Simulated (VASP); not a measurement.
# PbSe (Fm-3m) in VASP: further runs

Runs on PbSe. Level: LDA. Tasks: relaxation of cell and atoms, single point.

All numbers are computed with VASP 6.6.1; they aren't measurements. Logs are shortened: lines on timing, memory, paths and dates and some standing lists are left out, and cuts for length are marked.

### Step 1. The cell of the first run

Symmetry: Fm-3m, No. 225, cubic system. The conventional cell has a = 6.120 Å, b = 6.120 Å, c = 6.120 Å, α = 90.00°, β = 90.00°, γ = 90.00°. Pb (site symmetry m-3m) has 6 Se at 3.06 Å within 4.0 Å. Within 4.0 Å of Se (site symmetry m-3m) lie 6 Pb at 3.06 Å.

### Step 2. Relaxation of cell and atoms, LDA

The input, INCAR:

```
PREC     = Accurate       # precision mode
ENCUT    = 500            # plane-wave cutoff, eV
EDIFF    = 1E-7           # SCF threshold, eV
ISMEAR   = 0              # smearing method
SIGMA    = 0.01           # smearing width, eV
LREAL    = F              # projectors in reciprocal space
LASPH    = T              # aspherical terms in the spheres
NELM     = 120            # most SCF steps
ALGO     = Normal         # electronic algorithm
ISIF     = 3              # what is computed and relaxed
LWAVE    = F              # write WAVECAR
LCHARG   = F              # write CHGCAR
GGA      = CA             # functional
IBRION   = 2              # ionic algorithm
NSW      = 100            # ionic steps
EDIFFG   = -0.002         # ionic threshold
GGA_COMPAT= F            
NELMIN   = 4
```

The input, KPOINTS:

```
regular mesh
0
Gamma
  10 10 10
```

The input, POSCAR:

```
PbSe
1.0
    0.0000000000      3.0600000000      3.0600000000
    3.0600000000      0.0000000000      3.0600000000
    3.0600000000      3.0600000000      0.0000000000
Pb Se
1 1
Direct
    0.0000000000      0.0000000000      0.0000000000
    0.5000000000      0.5000000000      0.5000000000
```

Potentials or basis: VASP PAW LDA potentials, release 64 (Pb_d, Se).

Run with:

```bash
> cat potpaw_LDA.64/Pb_d/POTCAR potpaw_LDA.64/Se/POTCAR > POTCAR
> mpirun -np 1 vasp_std > vasp.out
```

OUTCAR:

```text
PREC = Accurate
   ENCUT = 500
   EDIFF = 1E-7
   ISMEAR = 0
   LREAL = F
   LASPH = T
   NELM = 120
   ISIF = 3
   GGA = CA
   IBRION = 2
   NSW = 100
   EDIFFG = -0.002
   NELMIN = 4

 ion  position               nearest neighbor table
   1  0.000  0.000  0.000-   2 3.06   2 3.06   2 3.06   2 3.06   2 3.06   2 3.06
   2  0.500  0.500  0.500-   1 3.06   1 3.06   1 3.06   1 3.06   1 3.06   1 3.06

  LATTYP: Found a face centered cubic cell.
 ALAT       =     6.1200000000

  Lattice vectors:

 A1 = (   0.0000000000,   3.0600000000,   3.0600000000)
 A2 = (   3.0600000000,   0.0000000000,   3.0600000000)
 A3 = (   3.0600000000,   3.0600000000,   0.0000000000)

Analysis of symmetry for initial positions (statically):
=====================================================================
 Subroutine PRICEL returns:
 Original cell was already a primitive cell.

 Routine SETGRP: Setting up the symmetry group for a
 face centered cubic supercell.

 Subroutine GETGRP returns: Found 48 space group operations
 (whereof 48 operations were pure point group operations)
 out of a pool of 48 trial point group operations.

The static configuration has the point symmetry O_h .

Analysis of symmetry for dynamics (positions and initial velocities):
=====================================================================
 Subroutine PRICEL returns:
 Original cell was already a primitive cell.

 Routine SETGRP: Setting up the symmetry group for a
 face centered cubic supercell.

 Subroutine GETGRP returns: Found 48 space group operations
 (whereof 48 operations were pure point group operations)
 out of a pool of 48 trial point group operations.

The dynamic configuration has the point symmetry O_h .

 Subroutine INISYM returns: Found 48 space group operations
 (whereof 48 operations are pure point group operations),
 and found     1 'primitive' translations

----------------------------------------------------------------------------------------

                                     Primitive cell

  volume of cell :      57.3052

  direct lattice vectors                    reciprocal lattice vectors
     0.000000000  3.060000000  3.060000000    -0.163398693  0.163398693  0.163398693
     3.060000000  0.000000000  3.060000000     0.163398693 -0.163398693  0.163398693
     3.060000000  3.060000000  0.000000000     0.163398693  0.163398693 -0.163398693

  length of vectors
     4.327493501  4.327493501  4.327493501     0.283014838  0.283014838  0.283014838

  position of ions in fractional coordinates (direct lattice)
     0.000000000  0.000000000  0.000000000
     0.500000000  0.500000000  0.500000000

  ion indices of the primitive-cell ions
[... 84 lines left out ...]
   TEBEG  =    0.0;   TEEND  =   0.0 temperature during run
   PSTRESS=    0.0 pullay stress
   NELECT =      20.0000    total number of electrons
   NUPDOWN=      -1.0000    fix difference up-down
   EMIN   =  10.00;   EMAX   =-10.00  energy-range for DOS
   EFERMI =   0.00;   METHOD = LEGACY
   ISMEAR =     0;   SIGMA  =   0.01  broadening in eV -4-tet -1-fermi 0-gaus
   EFERMI_NEDOS =   21; number of points for ismear=-14 and -15
   IALGO  =     38    algorithm
   IMIX   =      4    mixing-type and parameters
     AMIX     =   0.40;   BMIX     =  1.00
     AMIX_MAG =   1.60;   BMIX_MAG =  1.00
  volume/ion in A,a.u.               =      28.65       193.36
  Fermi-wavevector in a.u.,A,eV,Ry     =   1.152622  2.178139 18.075836  1.328536
  Thomas-Fermi vector in A             =   2.289271
   LORBIT       =      0    0 simple, 1 ext, 2 COOP (PROOUT), +10 PAW based schemes
   GGA     = CA    functional components
   LHFCALC =     F    Hartree Fock is set to
   AEXX    =    0.0000 exact exchange contribution
   IVDW    =     0    specifies the selected vdW correction
   LEPSILON=     F    determine dielectric tensor
   LRPA    =     F    only Hartree local field effects (RPA)
 conjugate gradient relaxation of ions
 non-spin polarized calculation
 Gauss-broadening in eV      SIGMA  =   0.01
  energy-cutoff  :      500.00
  volume of cell :       57.31
 maximum number of plane-waves:      1476
   NGX = 15   NGY = 15   NGZ = 15

--------------------------------------- Ionic step        1  -------------------------------------------

 number of electron      19.9999997 magnetization

 Free energy of the ion-electron system (eV)
  ---------------------------------------------------
  ext. energy  EPLUGINS =         0.00000000
  ---------------------------------------------------
  free energy    TOTEN  =        -9.44478722 eV

  energy without entropy =       -9.44478722  energy(sigma->0) =       -9.44478722

 E-fermi :   5.0331     XC(G=0):  -9.8480

 val. band max:        4.9183855940   @ k =   0.5000   0.0000   0.0000
 cond. band min:       5.0773466253   @ k =   0.5000   0.0000   0.0000
 fundamental gap:      0.1589610313
 Fermi energy:         5.0330720935

 k-point     1 :       0.0000    0.0000    0.0000
  band No.  band energies     occupation
      1     -11.8631      2.00000
      2     -11.8631      2.00000
      3     -11.8611      2.00000
      4     -11.8611      2.00000
      5     -11.8611      2.00000
      6      -8.7021      2.00000
      7      -1.4643      2.00000
      8       3.0467      2.00000
      9       3.0467      2.00000
     10       3.0467      2.00000
     11       9.5183      0.00000
     12       9.5183      0.00000
     13       9.5183      0.00000
     14      11.3904      0.00000
[... 492 lines left out ...]
  FREE ENERGIE OF THE ION-ELECTRON SYSTEM (eV)
  ---------------------------------------------------
  free  energy   TOTEN  =        -9.4576783294 eV

  energy  without entropy=       -9.4576752866  energy(sigma->0) =       -9.45767681

[... ionic steps 4 to 14 ...]

--------------------------------------- Ionic step       15  -------------------------------------------

 number of electron      20.0000005 magnetization

------------------------ aborting loop because EDIFF is reached ----------------------------------------
[... 67 lines left out ...]
--------------------------------------- Ionic step       17  -------------------------------------------

 number of electron      20.0000005 magnetization

 Free energy of the ion-electron system (eV)
  ---------------------------------------------------
  ext. energy  EPLUGINS =         0.00000000
  ---------------------------------------------------
  free energy    TOTEN  =        -9.45767956 eV

  energy without entropy =       -9.45767719  energy(sigma->0) =       -9.45767837

 E-fermi :   5.4347     XC(G=0): -10.0116

 val. band max:        5.4175341818   @ k =   0.5000   0.0000   0.0000
 cond. band min:       5.4518670550   @ k =   0.5000   0.0000   0.0000
 fundamental gap:      0.0343328732
 Fermi energy:         5.4347006186

 k-point     1 :       0.0000    0.0000    0.0000
  band No.  band energies     occupation
      1     -11.4679      2.00000
      2     -11.4679      2.00000
      3     -11.4639      2.00000
      4     -11.4639      2.00000
      5     -11.4639      2.00000
      6      -8.5525      2.00000
      7      -0.9409      2.00000
      8       3.3440      2.00000
      9       3.3440      2.00000
     10       3.3440      2.00000
     11      10.0631      0.00000
     12      10.0631      0.00000
     13      10.0631      0.00000
     14      11.7779      0.00000
[... 420 lines left out ...]
  FREE ENERGIE OF THE ION-ELECTRON SYSTEM (eV)
  ---------------------------------------------------
  free  energy   TOTEN  =        -9.4576795550 eV

  energy  without entropy=       -9.4576771852  energy(sigma->0) =       -9.45767837

 reached required accuracy - stopping structural energy minimisation
```

Wall time 2.2 min (1 thread of Intel Xeon 8481C, shared host); peak memory 0.19 GiB.

What came out:

* Free energy: -9.4577 eV
* Relaxed volume: 27.63 Å³/atom
* Relaxed cell: a = 4.276 Å, b = 4.276 Å, c = 4.276 Å, α = 60.00°, β = 60.00°, γ = 60.00°
* Space group after relaxing (to 0.1 Å): Fm-3m (No. 225)
* Energy gained by relaxing: 6.4 meV/atom
* Ionic steps: 17
* Pressure after relaxing: 0.0 GPa
* Band gap on the k mesh: 0.03 eV

The path:
```
step  energy change (eV)  largest force (eV/Å)  pressure (GPa)  volume (Å³)
   1              0.0000                0.0000           -1.96        57.31
   2             -0.0108                0.0000            0.81        54.45
   3             -0.0129                0.0000            0.02        55.24
   4             -0.0129                0.0000           -0.02        55.28
   5             -0.0129                0.0000           -0.02        55.28
   6             -0.0129                0.0000           -0.02        55.28
   7             -0.0129                0.0000           -0.02        55.28
   8             -0.0129                0.0000           -0.02        55.28
   9             -0.0129                0.0000           -0.02        55.28
  10             -0.0129                0.0000           -0.02        55.28
  11             -0.0129                0.0000           -0.02        55.28
  12             -0.0129                0.0000           -0.02        55.28
  13             -0.0129                0.0000           -0.02        55.28
  14             -0.0129                0.0000           -0.02        55.28
  15             -0.0129                0.0000           -0.02        55.28
  16             -0.0129                0.0000           -0.02        55.27
  17             -0.0129                0.0000           -0.01        55.26
```

Final structure:
```
Pb Se
1.0
     0.00000    3.02324    3.02324
     3.02324    0.00000    3.02324
     3.02324    3.02324    0.00000
Pb Se
1 1
Cartesian
  3.0232 3.0232 0.0000
  3.0232 3.0232 3.0232
```

Caveat: spin-orbit coupling is left out, which moves the levels of the heavy elements.

### Step 3. Single point, LDA

This run uses another cell than the first one, of 27.57 Å³/atom.

The input, INCAR:

```
  ALGO = Normal
  EDIFF = 1E-6
  ENCUT = 500
  GGA_COMPAT = False
  ISIF = 2
  ISMEAR = 0
  LASPH = True
  LCHARG = True
  LELF = True
  LREAL = False
  LVHAR = True
  LWAVE = False
  NBANDS = 17
  NELM = 120
  PREC = Accurate
  SIGMA = 0.01
```

The input, KPOINTS:

```
k-points
0
Gamma
  10 10 10
```

The input, POSCAR:

```
PbSe
1.0
    0.0000000000      3.0209146061      3.0209146061
    3.0209146061      0.0000000000      3.0209146061
    3.0209146061      3.0209146061      0.0000000000
Pb Se
1 1
Direct
    0.0000000000      0.0000000000      0.0000000000
    0.5000000000      0.5000000000      0.5000000000
```

Potentials or basis: VASP PAW LDA potentials, release 64 (Pb_d, Se).

Run with:

```bash
> cat potpaw_LDA.64/Pb_d/POTCAR potpaw_LDA.64/Se/POTCAR > POTCAR
> mpirun -np 1 vasp_std > vasp.out
```

Wall time 19 s (1 thread of Intel Xeon 8481C, shared host); peak memory 0.18 GiB.

It converged, with:

| Quantity | Value |
| --- | --- |
| Free energy | -9.4570 eV |
| Pressure | 0.1 GPa |
| Band gap on the k mesh | 0.03 eV |

Levels at points of the mesh, in eV from the valence-band top:
| k point | band 7 | band 8 | band 9 | band 10 | band 11 | band 12 | band 13 | band 14 |
| --- | --- | --- | --- | --- | --- | --- | --- | --- |
| (0.00, 0.00, 0.00) | -6.36 | -2.09 | -2.09 | -2.09 | 4.65 | 4.65 | 4.65 | 6.35 |
| (0.50, 0.00, 0.00) | -9.13 | -1.63 | -1.63 | 0.00 | 0.03 | 1.48 | 1.48 | 8.42 |
| (0.50, 0.50, 0.00) | -7.56 | -5.39 | -3.53 | -3.53 | 3.41 | 5.62 | 5.62 | 6.07 |

Caveat: spin-orbit coupling is left out, which moves the levels of the heavy elements. A k mesh can miss the band edges.
